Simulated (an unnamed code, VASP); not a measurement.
## SiO2 in VASP and in the unnamed code

```
Si O
1.0
     4.56330   -2.63450    0.00010
     4.56330    2.63450    0.00010
     0.00013    0.00000    5.64503
Si O
3 6
Direct
  0.47612 0.00012 0.16667
  0.52368 0.47632 0.50000
  0.99988 0.52388 0.83333
  0.25617 0.58566 0.70582
  0.84177 0.41448 0.62752
  0.58552 0.15823 0.37248
  0.15799 0.25643 0.03921
  0.41434 0.74383 0.29418
  0.74357 0.84201 0.96079
```

Change from the starting cell: strain +0.050 along x and y, +0.025 along z, atoms carried along.

Alike in both runs: task single point; functional PBE; k mesh 6 × 6 × 4; occupations gaussian, width 0.05 eV; no spin polarisation.

|  | VASP | unnamed code |
| --- | --- | --- |
| version | VASP 6.6.1 | unnamed code |
| potentials or method | VASP PAW PBE potentials, release 64 (Si, O), cutoff 600 eV | scalar-relativistic, plane waves, PAW |
| valence electrons in the cell | 48 | 48 |

```tsv
	VASP	unnamed code	unnamed code less VASP
gap on the k mesh at the Fermi level (eV)	4.61	4.62	+0.011
least direct gap on the mesh (eV)	4.88	4.89	+0.008
pressure (GPa)	-17.1	-16.9	+0.20
traceless stress, the component that is largest in VASP (GPa)	1.64	1.61	-0.026
rms of the force components (eV/Å)	0.471	0.465	-0.0055
```

Atom by atom the forces differ by 0.007 eV/Å (rms over components).

How long it took:

- unnamed code: 10 s of wall time on 2 threads of an Arm Neoverse V1, started by `dft run input.yaml --threads 2 --pin off --max-ram 5120MiB --backend cpu --events-out ev --progress --plain --runs-dir out`.

Each run was timed once on a host shared with other jobs, which can slow it. A time includes anything else that the run computed. The unnamed code was a development build.
